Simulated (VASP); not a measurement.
# HfO2 (Fm-3m) in VASP: single point with r2SCAN

Aim: the single point of HfO2 with r2SCAN.

All numbers are computed with VASP 6.6.1; they aren't measurements. Logs are shortened: lines on timing, memory, paths and dates and some standing lists are left out, and cuts for length are marked.

## (1) The cell of the first run

It takes space group Fm-3m (No. 225, cubic). The conventional cell has a = 5.058 Å, b = 5.058 Å, c = 5.058 Å, α = 90.00°, β = 90.00°, γ = 90.00°. Hf (site symmetry m-3m) has 8 O at 2.19 Å within 2.9 Å. O (site symmetry -43m) has 4 Hf at 2.19 Å and 6 O at 2.53 Å within 2.9 Å.

## (2) Single point, r2SCAN

Input file POSCAR:

```
HfO2
1.0
    0.0000000000      2.5291823181      2.5291823181
    2.5291823181      0.0000000000      2.5291823181
    2.5291823181      2.5291823181      0.0000000000
Hf O
1 2
Direct
    0.0000000000      0.0000000000      0.0000000000
    0.2500000000      0.2500000000      0.2500000000
    0.7500000000      0.7500000000      0.7500000000
```

Input file INCAR.step1:

```
SYSTEM = HfO2
PREC = Accurate
ENCUT = 660
ISMEAR = 1
SIGMA = 0.001
LREAL = .False.
LASPH = .True.
NELM = 120
NBANDS = 18
GGA = PE
ALGO = Normal
EDIFF = 1E-5
LWAVE = .True.
LCHARG = .False.
GGA_COMPAT = .False.
```

Input file INCAR.step2:

```
SYSTEM = HfO2
PREC = Accurate
ENCUT = 660
EDIFF = 1E-6
ISMEAR = 1
SIGMA = 0.001
LREAL = .False.
LASPH = .True.
NELM = 120
ALGO = Normal
ISIF = 2
LWAVE = .False.
LCHARG = .True.
METAGGA = R2SCAN
LMIXTAU = .True.
LELF = .True.
LVHAR = .True.
NBANDS = 18
ISTART = 1
GGA_COMPAT = .False.
```

Input file KPOINTS:

```
regular mesh
0
Gamma
  6 6 6
  0 0 0
```

Potentials or basis: VASP PAW PBE potentials, release 64 (Hf_pv, O).

Run with:

```bash
$ cat potpaw_PBE.64/Hf_pv/POTCAR potpaw_PBE.64/O/POTCAR > POTCAR
$ cp INCAR.step1 INCAR
$ mpirun -np 1 vasp_std > vasp.out
$ cp INCAR.step2 INCAR
$ mpirun -np 1 vasp_std > vasp.out
```

OUTCAR:

```text
SYSTEM = HfO2
   PREC = Accurate
   ENCUT = 660
   EDIFF = 1E-6
   ISMEAR = 1
   LREAL = .False.
   LASPH = .True.
   NELM = 120
   ISIF = 2
   METAGGA = R2SCAN
   ISTART = 1

 ion  position               nearest neighbor table
   1  0.000  0.000  0.000-   3 2.19   3 2.19   3 2.19   2 2.19   3 2.19   2 2.19   2 2.19   2 2.19

   2  0.250  0.250  0.250-   1 2.19   1 2.19   1 2.19   1 2.19
   3  0.750  0.750  0.750-   1 2.19   1 2.19   1 2.19   1 2.19

  LATTYP: Found a face centered cubic cell.
 ALAT       =     5.0583646362

  Lattice vectors:

 A1 = (   0.0000000000,   2.5291823181,   2.5291823181)
 A2 = (   2.5291823181,   0.0000000000,   2.5291823181)
 A3 = (   2.5291823181,   2.5291823181,   0.0000000000)

Analysis of symmetry for initial positions (statically):
=====================================================================
 Subroutine PRICEL returns:
 Original cell was already a primitive cell.

 Routine SETGRP: Setting up the symmetry group for a
 face centered cubic supercell.

 Subroutine GETGRP returns: Found 48 space group operations
 (whereof 48 operations were pure point group operations)
 out of a pool of 48 trial point group operations.

The static configuration has the point symmetry O_h .

Analysis of symmetry for dynamics (positions and initial velocities):
=====================================================================
 Subroutine PRICEL returns:
 Original cell was already a primitive cell.

 Routine SETGRP: Setting up the symmetry group for a
 face centered cubic supercell.

 Subroutine GETGRP returns: Found 48 space group operations
 (whereof 48 operations were pure point group operations)
 out of a pool of 48 trial point group operations.

The dynamic configuration has the point symmetry O_h .

 Subroutine INISYM returns: Found 48 space group operations
 (whereof 48 operations are pure point group operations),
 and found     1 'primitive' translations

----------------------------------------------------------------------------------------

                                     Primitive cell

  volume of cell :      32.3572

  direct lattice vectors                    reciprocal lattice vectors
     0.000000000  2.529182318  2.529182318    -0.197692352  0.197692352  0.197692352
     2.529182318  0.000000000  2.529182318     0.197692352 -0.197692352  0.197692352
     2.529182318  2.529182318  0.000000000     0.197692352  0.197692352 -0.197692352

  length of vectors
     3.576803936  3.576803936  3.576803936     0.342413197  0.342413197  0.342413197

  position of ions in fractional coordinates (direct lattice)
     0.000000000  0.000000000  0.000000000
     0.250000000  0.250000000  0.250000000
     0.750000000  0.750000000  0.750000000

  ion indices of the primitive-cell ions
   primitive index   ion index
                 1           1
                 2           2
                 3           3

----------------------------------------------------------------------------------------

 KPOINTS: regular mesh

Automatic generation of k-mesh.
 Grid dimensions read from file:
 generate k-points for:    6    6    6

 Generating k-lattice:

  Cartesian coordinates                     Fractional coordinates (reciprocal lattice)
    -0.032948725  0.032948725  0.032948725     0.166666667  0.000000000  0.000000000
     0.032948725 -0.032948725  0.032948725     0.000000000  0.166666667  0.000000000
     0.032948725  0.032948725 -0.032948725     0.000000000  0.000000000  0.166666667

  Length of vectors
     0.057068866  0.057068866  0.057068866

  Shift w.r.t. Gamma in fractional coordinates (k-lattice)
     0.000000000  0.000000000  0.000000000

 Subroutine IBZKPT returns following result:
 ===========================================

 Found     16 irreducible k-points:

 Following reciprocal coordinates:
            Coordinates               Weight
  0.000000  0.000000  0.000000      1.000000
  0.166667  0.000000  0.000000      8.000000
  0.333333  0.000000  0.000000      8.000000
  0.500000  0.000000  0.000000      4.000000
  0.166667  0.166667  0.000000      6.000000
  0.333333  0.166667  0.000000     24.000000
[... 8 lines left out ...]
 -0.333333  0.333333  0.166667     24.000000
 -0.333333  0.500000  0.166667     12.000000
   k-points           NKPTS =     16   k-points in BZ     NKDIM =     16   number of bands    NBANDS=     18
   number of dos      NEDOS =    301   number of ions     NIONS =      3
   total plane-waves  NPLWV =  27000
   dimension x,y,z NGX =    30 NGY =   30 NGZ =   30
   dimension x,y,z NGXF=    60 NGYF=   60 NGZF=   60
   ions per type =               1   2
   NGX,Y,Z   is equivalent  to a cutoff of  13.94, 13.94, 13.94 a.u.
   NGXF,Y,Z  is equivalent  to a cutoff of  27.89, 27.89, 27.89 a.u.
 SYSTEM =  HfO2
   PREC   = accura    normal or accurate (medium, high low for compatibility)
   ISTART =      1    job   : 0-new  1-cont  2-samecut
   ICHARG =      0    charge: 1-file 2-atom 10-const
   ISPIN  =      1    spin polarized calculation?
   LNONCOLLINEAR =      F non collinear calculations
   LSORBIT =      F    spin-orbit coupling
   LASPH  =      T    aspherical Exc in radial PAW
   ENCUT  =  660.0 eV  48.51 Ry    6.96 a.u.   7.49  7.49  7.49*2*pi/ulx,y,z
   NELM   =    120;   NELMIN=  2; NELMDL=  0     # of ELM steps
   EDIFF  = 0.1E-05   stopping-criterion for ELM
   LREAL  =      F    real-space projection
   EDIFFG = 0.1E-04   stopping-criterion for IOM
   NSW    =      0    number of steps for IOM
   IBRION =     -1    ionic relax: 0-MD 1-quasi-New 2-CG
   NFREE  =      0    steps in history (QN), initial steepest desc. (CG)
   ISIF   =      2    stress and relaxation
   ISYM   =      2    0-nonsym 1-usesym 2-fastsym
   POTIM  = 0.5000    time-step for ionic-motion
   TEBEG  =    0.0;   TEEND  =   0.0 temperature during run
   PSTRESS=    0.0 pullay stress
   NELECT =      22.0000    total number of electrons
   NUPDOWN=      -1.0000    fix difference up-down
   EMIN   =  10.00;   EMAX   =-10.00  energy-range for DOS
   EFERMI =   0.00;   METHOD = LEGACY
   ISMEAR =     1;   SIGMA  =   0.00  broadening in eV -4-tet -1-fermi 0-gaus
   EFERMI_NEDOS =   21; number of points for ismear=-14 and -15
   IALGO  =     38    algorithm
   IMIX   =      4    mixing-type and parameters
     AMIX     =   0.40;   BMIX     =  1.00
     AMIX_MAG =   1.60;   BMIX_MAG =  1.00
  volume/ion in A,a.u.               =      10.79        72.79
  Fermi-wavevector in a.u.,A,eV,Ry     =   1.439546  2.720348 28.195259  2.072293
  Thomas-Fermi vector in A             =   2.558390
   LORBIT       =      0    0 simple, 1 ext, 2 COOP (PROOUT), +10 PAW based schemes
   METAGGA = R2SCAN    functional components
   LHFCALC =     F    Hartree Fock is set to
   AEXX    =    0.0000 exact exchange contribution
   IVDW    =     0    specifies the selected vdW correction
   LEPSILON=     F    determine dielectric tensor
   LRPA    =     F    only Hartree local field effects (RPA)
 non-spin polarized calculation
 Methfessel and Paxton  Order N= 1 SIGMA  =   0.00
  energy-cutoff  :      660.00
  volume of cell :       32.36
 maximum number of plane-waves:      1267
 NGX is ok and might be reduce to    30
   NGX = 15   NGY = 15   NGZ = 15

 number of electron      21.9999998 magnetization

 Free energy of the ion-electron system (eV)
  ---------------------------------------------------
  ext. energy  EPLUGINS =         0.00000000
  ---------------------------------------------------
  free energy    TOTEN  =       -68.56013224 eV

  energy without entropy =      -68.56013224  energy(sigma->0) =      -68.56013224

 E-fermi :   4.0415     XC(G=0): -12.6176

 val. band max:        3.9645334300   @ k =   0.5000   0.5000   0.0000
 cond. band min:       8.2829389703   @ k =   0.5000   0.5000   0.0000
 fundamental gap:      4.3184055403
 Fermi energy:         4.0414579293

 k-point     1 :       0.0000    0.0000    0.0000
  band No.  band energies     occupation
      1     -26.6581      2.00000
      2     -26.6581      2.00000
      3     -26.6581      2.00000
      4     -15.8049      2.00000
      5     -12.7703      2.00000
      6      -1.5184      2.00000
[... 10 lines left out ...]
     17      15.0531      0.00000
     18      16.6767      0.00000

 k-point     2 :       0.1667    0.0000    0.0000
  band No.  band energies     occupation
      1     -26.7792      2.00000
      2     -26.6709      2.00000
      3     -26.6709      2.00000
      4     -15.4449      2.00000
      5     -13.0501      2.00000
      6      -1.2532      2.00000
[... 10 lines left out ...]
     17      14.6046      0.00000
     18      16.6744      0.00000

 k-point     3 :       0.3333    0.0000    0.0000
  band No.  band energies     occupation
      1     -27.0070      2.00000
      2     -26.6963      2.00000
      3     -26.6963      2.00000
      4     -14.7842      2.00000
      5     -13.4414      2.00000
      6      -0.7043      2.00000
[... 10 lines left out ...]
     17      14.2374      0.00000
     18      16.6547      0.00000

 k-point     4 :       0.5000    0.0000    0.0000
  band No.  band energies     occupation
      1     -27.1145      2.00000
      2     -26.7089      2.00000
      3     -26.7089      2.00000
      4     -14.5754      2.00000
      5     -13.4629      2.00000
      6      -0.4363      2.00000
[... 207 lines left out ...]
      4     -14.1751      2.00000
      5     -13.7736      2.00000
      6      -1.1068      2.00000
[... 10 lines left out ...]
     17      15.6189      0.00000
     18      16.6714      0.00000

 k-point    15 :      -0.3333    0.3333    0.1667
  band No.  band energies     occupation
      1     -27.0146      2.00000
      2     -26.9057      2.00000
      3     -26.7567      2.00000
      4     -14.0309      2.00000
      5     -13.7511      2.00000
      6      -1.1136      2.00000
[... 10 lines left out ...]
     17      16.4060      0.00000
     18      16.6682      0.00000

 k-point    16 :      -0.3333    0.5000    0.1667
  band No.  band energies     occupation
      1     -27.0588      2.00000
      2     -26.8769      2.00000
      3     -26.7845      2.00000
      4     -13.9550      2.00000
      5     -13.7369      2.00000
      6      -2.0003      2.00000
[... 10 lines left out ...]
     17      16.6698      0.00000
     18      17.6580      0.00000

------------------------ aborting loop because EDIFF is reached ----------------------------------------

  FORCE on cell =-STRESS in cart. coord.  units (eV):
  Direction    XX          YY          ZZ          XY          YZ          ZX
  --------------------------------------------------------------------------------------
  -------------------------------------------------------------------------------------
  Total       -0.8668256     -0.8668256     -0.8668256     -0.0000000      0.0000000      0.0000000
  in kB      -42.9212065    -42.9212065    -42.9212065     -0.0000000      0.0000000      0.0000000
  external PRESSURE =     -42.9212065 kB  Pullay stress =       0.0000000 kB

 VOLUME and BASIS-vectors are now :
 -----------------------------------------------------------------------------
  energy-cutoff  :      660.00
  volume of cell :       32.36
      direct lattice vectors                 reciprocal lattice vectors
     0.000000000  2.529182318  2.529182318    -0.197692352  0.197692352  0.197692352
     2.529182318  0.000000000  2.529182318     0.197692352 -0.197692352  0.197692352
     2.529182318  2.529182318  0.000000000     0.197692352  0.197692352 -0.197692352

 POSITION                                       TOTAL-FORCE (eV/Angst)
 -----------------------------------------------------------------------------------
      0.00000      0.00000      0.00000         0.000000      0.000000      0.000000
      1.26459      1.26459      1.26459        -0.000000     -0.000000     -0.000000
      3.79377      3.79377      3.79377        -0.000000     -0.000000      0.000000
 -----------------------------------------------------------------------------------
    total drift:                                0.000000     -0.000000      0.000000

  FREE ENERGIE OF THE ION-ELECTRON SYSTEM (eV)
  ---------------------------------------------------
  free  energy   TOTEN  =       -68.5601322375 eV

  energy  without entropy=      -68.5601322375  energy(sigma->0) =      -68.56013224
```

Wall time 77 s (1 thread of Intel Xeon 8481C, shared host); peak memory 0.18 GiB.

What came out:

```yaml
Free_energy: -68.5601 eV
Pressure: -4.3 GPa
Band_gap_on_the_k_mesh: 4.32 eV
```

Caveat: the cell stands under tension; the PAW data sets were made with another functional, which shifts forces and pressure a little; spin-orbit coupling is left out, which moves the levels of the heavy elements. r2SCAN opens gaps a little over a GGA but as a rule still falls short of measured ones.
